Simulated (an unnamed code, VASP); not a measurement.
# One calculation of Si3N4, two programs

```xyz
14
Lattice="7.4400 0.0000 0.0000 -3.7200 6.4432 0.0000 0.0000 0.0000 2.8431" Properties=species:S:1:pos:R:3 pbc="T T T"
Si    5.0632    1.1183    0.9258
Si    1.5631    4.9440    2.3473
Si    3.9399    3.8257    0.9258
Si   -1.3432    5.3249    2.3473
Si    2.1569    1.4992    0.9258
Si   -0.2199    2.6175    2.3473
N    -1.0082    2.1246    0.9258
N     5.0959    0.1892    2.3474
N     2.3841    4.5077    0.9258
N     4.7282    4.3186    2.3474
N    -1.3759    6.2540    0.9258
N     1.3359    1.9354    2.3474
N     0.0000    4.2955   -0.4960
N     3.7200    2.1477    0.9255
```

Change from the starting cell: volume scaled by 0.94, ions relaxed.

Alike in both runs: task relaxation of the atoms; functional PBE; k mesh 4 × 4 × 10; occupations fermi-dirac, width 0.02 eV; no spin polarisation.

|  | VASP | unnamed code |
| --- | --- | --- |
| version | VASP 6.6.1 | unnamed code |
| potentials or method | VASP PAW PBE potentials, release 64 (Si, N) | plane-wave PAW, scalar-relativistic |
| plane-wave cutoff (eV) | 520 | 420 |
| valence electrons in the cell | 64 | 64 |

The unnamed code gave:

```
gap on the k mesh at the Fermi level, each at its own relaxed structure (eV) : 4.61
```

Q: What did VASP give for the same quantities?

A: gap on the k mesh at the Fermi level, each at its own relaxed structure (eV): 4.60.

The unnamed code's warnings: stress scf threshold loose.

Run times:

- unnamed code: 20 s of wall time on 4 threads of an Arm Neoverse V1, started by `dft run input.yaml --threads 4 --pin off --max-ram 8192MiB --backend cpu --events-out ev --progress --plain --runs-dir out`.

Each run was timed once on a shared host, so it is rough. The unnamed code's time covers its whole relaxation, of 5 steps. The unnamed code was a development build. These times show the scale of the cost.
